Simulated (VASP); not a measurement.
Crystal: Ga2PdS2.

```
Ga Pd S
1.0
     3.85000    0.00000    0.00000
    -1.92500    3.33420    0.00000
     0.00000    0.00000    7.36000
Ga Pd S
2 1 2
Direct
  0.33333 0.66667 0.63000
  0.66667 0.33333 0.37000
  0.00000 0.00000 0.00000
  0.66667 0.33333 0.74000
  0.33333 0.66667 0.26000
```

```yaml
Program: VASP 6.6.1
Task: relaxation of cell and atoms
Functional: PBE
Potentials_or_basis: VASP PAW PBE potentials, release 64 (Ga_d, Pd, S)
Cutoff: 500 eV
k_mesh: 4 × 4 × 2
Occupations: gaussian, width 0.15 eV
Spin: no spin polarisation
```

At the start: pressure 4.6 GPa; volume 18.90 Å³/atom.

**Question.** How do energy, volume and symmetry change on relaxing?

**Answer.** Over 32 steps the energy falls by 341.9 meV/atom and the volume is 18.57 Å³/atom (-1.7 %); space group P-3m1 (No. 164, to 0.1 Å) before and after.

The path:
```
step  energy change (eV)  largest force (eV/Å)  pressure (GPa)  volume (Å³)
   1              0.0000                1.6334            4.61        94.48
   2             -0.3556                1.1869           -0.13       102.09
   3             -0.3876                0.6636           -5.30       113.67
   4             -0.4395                0.8653           -3.32       108.43
   5             -0.7122                0.9093           -3.01       105.29
   6             -1.2588                0.2599            0.20        96.02
   7             -1.2559                0.2057            1.15        94.80
   8             -1.2610                0.2365            0.63        95.46
   9             -1.2973                0.1568            0.21        96.77
  10             -1.3578                0.0773           -0.44        99.91
  11             -1.3361                0.4375            0.61       105.93
  12             -1.3646                0.2821            0.00       103.00
  13             -1.4212                0.2401           -0.03       104.47
  14             -1.4478                0.3643            0.07       106.35
  15             -1.4502                0.3431            0.04       105.99
  16             -1.4805                0.1772           -1.10       106.55
  17             -1.4894                0.0825           -2.01       106.97
  18             -1.4995                0.1014           -1.95       106.36
  19             -1.5312                0.1726           -1.81       104.56
  20             -1.5984                0.2358           -1.34       100.97
  21             -1.6040                0.1886            1.16        93.90
  22             -1.6308                0.1508           -0.19        97.09
  23             -1.6309                0.1435           -0.27        97.32
  24             -1.6382                0.1699           -0.14        96.86
  25             -1.6573                0.2585            0.25        95.49
  26             -1.6789                0.3627            1.16        92.71
  27             -1.6853                0.3175            0.87        92.81
  28             -1.6938                0.1658            0.11        93.11
  29             -1.6964                0.1539            0.03        93.18
  30             -1.7025                0.1190           -0.22        93.38
  31             -1.7070                0.0531           -0.65        93.78
  32             -1.7093                0.0485           -0.02        92.84
```

Final structure:
```
Ga Pd S
1.0
     3.59561    0.00000    0.00000
    -1.79780    3.11389    0.00000
     0.00000    0.00000    8.29171
Ga Pd S
2 1 2
Cartesian
  0.0000 2.0759 5.3228
  1.7978 1.0380 2.9689
  3.5956 0.0000 0.0000
  1.7978 1.0380 6.7875
  0.0000 2.0759 1.5042
```

Caveat: the k points lie up to 0.50 Å⁻¹ apart in the final cell, too coarse for converged energies and pressures of a metal; the relaxation stopped at a loose force limit of 0.08 eV/Å, so its end isn't a converged minimum.

Run time: the PBE cell relaxation behind this (5 atoms in its input) needed 9.8 min of wall time on one MPI rank of Intel Xeon 8481C. The command was `mpirun -np 1 vasp_std > vasp.out`. The host was shared with other jobs.
